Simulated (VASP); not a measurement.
Set up this calculation in VASP 6.6.1, as the native input.

```
Task                   : single point
Functional             : PBE
Potentials or basis    : VASP PAW PBE potentials, release 64 (Al, Ni)
Cutoff                 : 520 eV
k mesh                 : 2 × 2 × 2
Occupations            : methfessel-paxton, width 0.1 eV
Spin                   : no spin polarisation
Dipole correction      : no
Further INCAR settings : LREAL = Auto; ALGO = Normal; EDIFF = 1e-07; NBANDS = 124
```

The structure of Al15Ni16 (a cell with a defect) lies in POSCAR:

```
Al15Ni16
1.0
    0.0000000000      5.7836525300      5.7836525300
    5.7836525300      0.0000000000      5.7836525300
    5.7836525300      5.7836525300      0.0000000000
Al Ni
15 16
Direct
    0.1139187558      0.1352236318      0.1338357545
    0.2537474360      0.5014659828      0.4987192756
    0.1243271438      0.1270278593      0.6248622270
    0.3748939772      0.3745673670      0.8706422929
    0.1241702361      0.6251908256      0.1276967273
    0.3751763248      0.8703846702      0.3740981134
    0.3828801071      0.8663055870      0.8649579957
    0.6247452594      0.1248870841      0.1246621398
    0.8861184992      0.3652386600      0.3655339751
    0.6199386947      0.1294872049      0.6256057018
    0.8760548760      0.3752780771      0.8731548055
    0.6195288326      0.6260632846      0.1297514842
    0.8769047715      0.8724729699      0.3749581236
    0.6167855834      0.6345717487      0.6349400281
    0.8741485547      0.8754978750      0.8752667062
   -0.0044044831      0.0004113318     -0.0002870159
    0.2536340993      0.2549718352      0.2547481012
    0.0062207229     -0.0162935964      0.5026668675
    0.2461883719      0.2164371033      0.7837196264
    0.0053856105      0.5035645701     -0.0154954848
    0.2466047178      0.7862304965      0.2139430046
   -0.0317838942      0.4991430562      0.5009910234
    0.2475053597      0.7423417949      0.7420788123
    0.5005412211      0.0006374000     -0.0004655363
    0.7315647816      0.2581091261      0.2579025092
    0.4932888837      0.0155101814      0.4966476608
    0.7504689256      0.2472390056      0.7529139203
    0.4924311212      0.4974729179      0.0164635582
    0.7506499530      0.7523953898      0.2477983407
    0.5386984235      0.4995868070      0.5005685395
    0.7632802934      0.7453914248      0.7451765087
```

One way to write it, as run:

INCAR

```
ALGO = Normal
EDIFF = 1E-7
ENCUT = 520
GGA = PE
ISIF = 2
ISMEAR = 1
LASPH = True
LCHARG = False
LREAL = Auto
LWAVE = False
NBANDS = 124
NELM = 60
PREC = Accurate
SIGMA = 0.1
```

KPOINTS

```
k-points
0
Gamma
  2 2 2
```

Potentials or basis: VASP PAW PBE potentials, release 64 (Al, Ni).

The run is started by

```sh
$ cat potpaw_PBE.64/Al/POTCAR potpaw_PBE.64/Ni/POTCAR > POTCAR
$ mpirun -np 1 vasp_std > vasp.out
```

Results of the run:

```yaml
Pressure: 0.2 GPa
Largest_force: 0.065 eV/Å
Band_gap_on_the_k_mesh: zero (an odd number of electrons rules out a gap without spin polarisation)
```

Caveat: the k points lie up to 0.47 Å⁻¹ apart, too coarse for converged energies and pressures of a metal.

Wall time 57 min on 1 thread of Intel Xeon 8259CL (shared host), peak memory 0.71 GiB.
